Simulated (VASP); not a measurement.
A run of VASP 6.6.1 is set up as follows.

The input INCAR:

```
SYSTEM = B9HN9
ALGO = Normal ; EDIFF = 1E-6
ENCUT = 520 ; GGA = PS
ISIF = 2 ; ISMEAR = -1
ISPIN = 2 ; LASPH = .True.
LCHARG = .False. ; LORBIT = 11
LREAL = Auto ; LWAVE = .False.
MAGMOM = 0 0 0 0 0 0 0 0 0 0 0 0 0 0 0 0 0 0 1 ; NBANDS = 56
NELM = 150 ; PREC = Accurate
SIGMA = 0.05
```

Contents of KPOINTS:

```
k-points
0
Gamma
  2 2 1
  0 0 0
```

The input POSCAR:

```
B9HN9
1.0
    7.5300000000      0.0000000000      0.0000000000
   -3.7650000000      6.5211710000      0.0000000000
    0.0000000000      0.0000000000     12.0000000000
B N H
9 9 1
Direct
    0.0040643928     -0.0065325691      0.1115583333
    0.0086519402      0.3379147702      0.0775000000
   -0.0217253793      0.6572132520      0.0835833333
    0.3172211796     -0.0143225810      0.0895666667
    0.3506912534      0.3345564777      0.0694666667
    0.3247887681      0.6674261417      0.0910250000
    0.6747068979      0.0085107414      0.0734583333
    0.6672506854      0.3332530308      0.0592750000
    0.6687339949      0.6742807388      0.0781250000
    0.2261231010      0.1170801992      0.0931916667
    0.2373544285      0.4452267852      0.0772583333
    0.2052358395      0.7727293150      0.0741333333
    0.5430107424      0.1068979789      0.0722750000
    0.5610527175      0.4486924204      0.0661750000
    0.5490309649      0.7880486495      0.0914750000
    0.9024986141      0.1087688085      0.0701583333
    0.8939326637      0.4353819276      0.0773166667
    0.8745911933      0.7698463972      0.1067666667
    0.0814296893      0.0442405206      0.2316750000
```

Potentials or basis: VASP PAW PBE potentials, release 64 (B, N, H).

The run is started by

```console
$ cat potpaw_PBE.64/B/POTCAR potpaw_PBE.64/N/POTCAR potpaw_PBE.64/H/POTCAR > POTCAR
$ mpirun -np 1 vasp_std > vasp.out
```

(1) What does it give for the band gap on the k mesh?

(2) Predict the site moments.

Answers

(1) 1.06 eV, indirect (least direct gap 1.16 eV).

(2) B -0.00, +0.00, +0.01; N +0.17, +0.02, +0.01, +0.04, +0.00; H +0.23 μB.

Caveat: the k points lie up to 0.48 Å⁻¹ apart.

Timing: the PBEsol single point behind this (19 atoms in its input) took 5.9 min of wall time on one MPI rank of Intel Xeon 6975P-C (Granite Rapids). The host was shared with other jobs, which can slow a run.
